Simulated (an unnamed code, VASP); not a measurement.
W16F in VASP and in the unnamed code

```
CELL_PARAMETERS angstrom
6.32000 0.00000 0.00000
0.00000 6.32000 0.00000
0.00000 0.00000 6.32000
ATOMIC_POSITIONS crystal
W 0.97027 0.00027 0.01998
W 0.52924 0.00028 0.02001
W 0.99851 0.50027 0.00132
W 0.99868 0.00025 0.49616
W 0.24975 0.25133 0.25248
W 0.50098 0.50027 0.00131
W 0.50081 0.00024 0.49616
W 0.74975 0.25519 0.25355
W 0.99481 0.50025 0.49508
W 0.24975 0.74919 0.25247
W 0.24973 0.27972 0.72864
W 0.50468 0.50025 0.49508
W 0.74975 0.74533 0.25355
W 0.74974 0.25149 0.74731
W 0.24973 0.72075 0.72862
W 0.74974 0.74902 0.74732
F 0.24977 0.00022 0.87432
```

Alike in both runs: functional LDA; k mesh 3 × 3 × 3; occupations gaussian, width 0.05 eV; no spin polarisation.

The unnamed code relaxed the structure, and its values are those at the end. VASP's run is a single point on that final structure, the one shown.

|  | VASP | unnamed code |
| --- | --- | --- |
| version | VASP 6.6.1 | unnamed code |
| potentials or method | VASP PAW LDA potentials, release 64 (W_sv, F) | scalar-relativistic, plane waves, PAW |
| plane-wave cutoff (eV) | 520 | 420 |
| valence electrons in the cell | 231 | 231 |

|  | VASP | unnamed code | unnamed code less VASP |
| --- | --- | --- | --- |
| rms of the force components (eV/Å) | 0.035 | 0.004 | -0.0312 |

LDA's correlation is that of Perdew and Zunger in VASP and of Perdew and Wang (1992) in the unnamed code.

Spin-orbit coupling is off throughout.

Cost of the runs:

- unnamed code: 39 s of wall time on 4 threads of an Intel Xeon Platinum 8488C (Sapphire Rapids), started by `dft run input.yaml --threads 4 --pin off --max-ram 10240MiB --backend cpu --events-out ev --progress --plain --runs-dir out`.

Each time is that of a single run on a host shared with other jobs, which can slow it. The unnamed code's time covers its whole relaxation, of 6 steps. The unnamed code was a development build.
